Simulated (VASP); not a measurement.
Set up this calculation in VASP 6.6.1, as the native input.

```
Task                   : relaxation of cell and atoms
Functional             : PBE
Potentials or basis    : VASP PAW PBE potentials, release 64 (Na_pv, Pd, O)
Cutoff                 : 600 eV
k mesh                 : 3 × 3 × 2
Occupations            : gaussian, width 0.15 eV
Spin                   : no spin polarisation
Dipole correction      : no
Further INCAR settings : ALGO = Normal; EDIFF = 1e-07; IBRION = 2; EDIFFG = -0.08; NSW = 36; ISIF = 3
```

The structure of Na2Pd2O3 lies in POSCAR:

```
Na2Pd2O3
1.0
    5.0512578600      0.0000000000      0.0000000000
   -2.5256289300      4.3745176300      0.0000000000
    0.0000000000      0.0000000000      5.4758204600
Na Pd O
2 2 3
Direct
    0.3333333300      0.6666666700      0.5000000000
    0.6666666700      0.3333333300      0.5000000000
    0.0000000000      0.0000000000      0.5000000000
    0.0000000000      0.0000000000      0.0000000000
    0.5000000000      0.0000000000      0.0000000000
    0.0000000000      0.5000000000      0.0000000000
    0.5000000000      0.5000000000      0.0000000000
```

The cell was generated, and may not be a known phase.

One way to write it, as run:

INCAR

```
PREC = Accurate
ENCUT = 600
EDIFF = 1E-7
ISMEAR = 0
SIGMA = 0.15
LREAL = False
LASPH = True
NELM = 120
ALGO = Normal
ISIF = 3
LWAVE = False
LCHARG = False
GGA = PE
IBRION = 2
NSW = 36
EDIFFG = -0.08
GGA_COMPAT = False
NELMIN = 4
```

KPOINTS

```
Automatic mesh
0
Gamma
  3 3 2
```

Potentials or basis: VASP PAW PBE potentials, release 64 (Na_pv, Pd, O).

Launch:

```bash
$ cat potpaw_PBE.64/Na_pv/POTCAR potpaw_PBE.64/Pd/POTCAR potpaw_PBE.64/O/POTCAR > POTCAR
$ mpirun -np 1 vasp_std > vasp.out
```

It gave:

The relaxed volume is 13.31 Å³/atom, the relaxed cell is a = 4.693 Å, b = 4.693 Å, c = 4.883 Å, α = 90.00°, β = 90.00°, γ = 120.00° and the space group after relaxing (to 0.1 Å) is P6/mmm (No. 191). The energy gained by relaxing is 199.3 meV/atom and the ionic steps are 4. The pressure after relaxing is 0.1 GPa and the band gap on the k mesh is 0.15 eV.

Caveat: the k points lie up to 0.64 Å⁻¹ apart in the final cell; the volume moved by over 15 % at a fixed basis, so the end points are rough.

Wall time 2 min on 1 thread of Intel Xeon 8481C, on a shared host, peak memory 0.29 GiB.
